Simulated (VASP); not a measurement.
MoS2: single point with PBEsol+D3(BJ)

MoS2, a slab with vacuum:

```
CELL_PARAMETERS angstrom
3.14625 0.00000 0.00000
-1.57312 2.72473 0.00000
0.00000 0.00000 24.52000
ATOMIC_POSITIONS crystal
S 0.66667 0.33333 0.31259
S 0.66667 0.33333 0.43916
Mo 0.33333 0.66667 0.37598
```

```yaml
Program: VASP 6.6.1
Task: single point
Functional: PBEsol
Dispersion: D3(BJ)
Potentials_or_basis: VASP PAW PBE potentials, release 64 (S, Mo_sv)
Cutoff: 400 eV
k_mesh: 12 × 12 × 1
Occupations: gaussian, width 0.04 eV
Spin: no spin polarisation
```

```
Largest force              : 0.085 eV/Å
Band gap on the k mesh     : 1.78 eV
Dispersion energy per atom : -0.246 eV
```

Forces on the atoms (eV/Å):
```
S    0.000  0.000 -0.006
S    0.000  0.000  0.085
Mo   0.000  0.000 -0.079
```

Levels at points of the mesh, in eV from the valence-band top:
```tsv
k point	band 11	band 12	band 13	band 14	band 15	band 16
(0.00, 0.00, 0.00)	-1.48	-1.48	-0.03	2.90	2.90	3.19
(0.50, 0.00, 0.00)	-1.89	-0.90	-0.64	2.39	2.91	3.98
```

It took 3.2 min on 1 thread of Intel Xeon 8259CL (shared host), peak memory 0.29 GiB.

Caveat: the PAW data sets were made with another functional, which shifts forces and pressure a little.
